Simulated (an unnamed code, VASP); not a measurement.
CuRu2 in VASP and in the unnamed code

```
Cu Ru
1.0
     4.14283    0.00000    0.00000
    -2.07142    3.58780    0.00000
     0.00000    0.00000    2.63356
Cu Ru
1 2
Cartesian
  0.0000 0.0000 0.0000
  0.0000 2.3919 1.3168
  2.0714 1.1959 1.3168
```

Alike in both runs: task single point; functional PBE; k mesh 6 × 6 × 6; occupations gaussian, width 0.1 eV; no spin polarisation.

|  | VASP | unnamed code |
| --- | --- | --- |
| version | VASP 6.6.1 | unnamed code |
| potentials or method | VASP PAW PBE potentials, release 64 (Cu, Ru_pv) | scalar-relativistic, plane waves, PAW |
| plane-wave cutoff (eV) | 520 | 420 |
| valence electrons in the cell | 39 | 51 |

VASP gave:

```
gap on the k mesh at the Fermi level (eV)                     : none
pressure (GPa)                                                : 16.5
traceless stress, the component that is largest in VASP (GPa) : -11.83
```

Task: Which values does the unnamed code return?

Result: gap on the k mesh at the Fermi level (eV): none; pressure (GPa): 16.3; traceless stress, the component that is largest in VASP (GPa): -11.65.

A gap of «none» marks a metal or a gap that the smearing closes. The functional is the same, so the differences come from potentials, cutoffs and numerics. VASP's potentials hold 39 valence electrons a cell and the unnamed code's 51, so a difference there can come from the potentials and not from the codes.

The k mesh is coarse, so the values compare programs but aren't converged.

How long it took:

- unnamed code: 1.9 s of wall time on 1 thread of an AMD EPYC 7R43 (Zen 3), started by `dft run input.yaml --threads 1 --pin off --max-ram 2560MiB --backend cpu --events-out ev --progress --plain --runs-dir out`.

Each run was timed once on a shared host, so it is rough. A time includes anything else that the run computed. The unnamed code was a development build. These times show the scale of the cost.
